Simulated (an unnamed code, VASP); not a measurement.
MnS in VASP and in the unnamed code

```xyz
2
Lattice="0.0000 2.6045 2.6045 2.6045 0.0000 2.6045 2.6045 2.6045 0.0000" Properties=species:S:1:pos:R:3 pbc="T T T"
Mn    0.0000    0.0000    0.0000
S     2.6045    2.6045    2.6045
```

Alike in both runs: functional PBEsol; dispersion D4; k mesh 9 × 9 × 9; occupations tetrahedron; collinear spin; Hubbard terms Mn d U = 2.0 eV.

```csv
,VASP,unnamed code
version,VASP 6.6.1,unnamed code
potentials or method,"VASP PAW PBE potentials, release 64 (Mn_sv, S)",unnamed-code PAW
plane-wave cutoff (eV),680,420
valence electrons in the cell,21,21
task,single point,density of states
```

|  | VASP | unnamed code | unnamed code less VASP |
| --- | --- | --- | --- |
| gap on the k mesh at the Fermi level (eV) | none | none | - |
| pressure (GPa) | -3.8 | -2.7 | +1.04 |
| net moment per atom (μB) | 2.49 | 2.50 | +0.006 |
| size of the moment on the site where the two differ most (μB) | 4.31 | 4.43 | +0.116 |

VASP's potentials were made for PBE, not for PBEsol. Site moments also hang on the region over which each program counts them. The programs project onto different local orbitals, so the same U acts differently, and such runs can settle in different states. A gap of «none» marks a metal or a gap that the smearing closes.

Noted on the unnamed code's run: the magnetic or orbital state may not be the lowest.

How long it took:

- unnamed code: 4.1 s of wall time on 1 thread of an AMD EPYC 9R14 (Zen 4), started by `dft run input.yaml --threads 1 --pin off --max-ram 2560MiB --backend cpu --events-out ev --progress --plain --runs-dir out`.

Each time is that of a single run on a host shared with other jobs, which can slow it. A time includes anything else that the run computed. The unnamed code was a development build. These times show the scale of the cost.
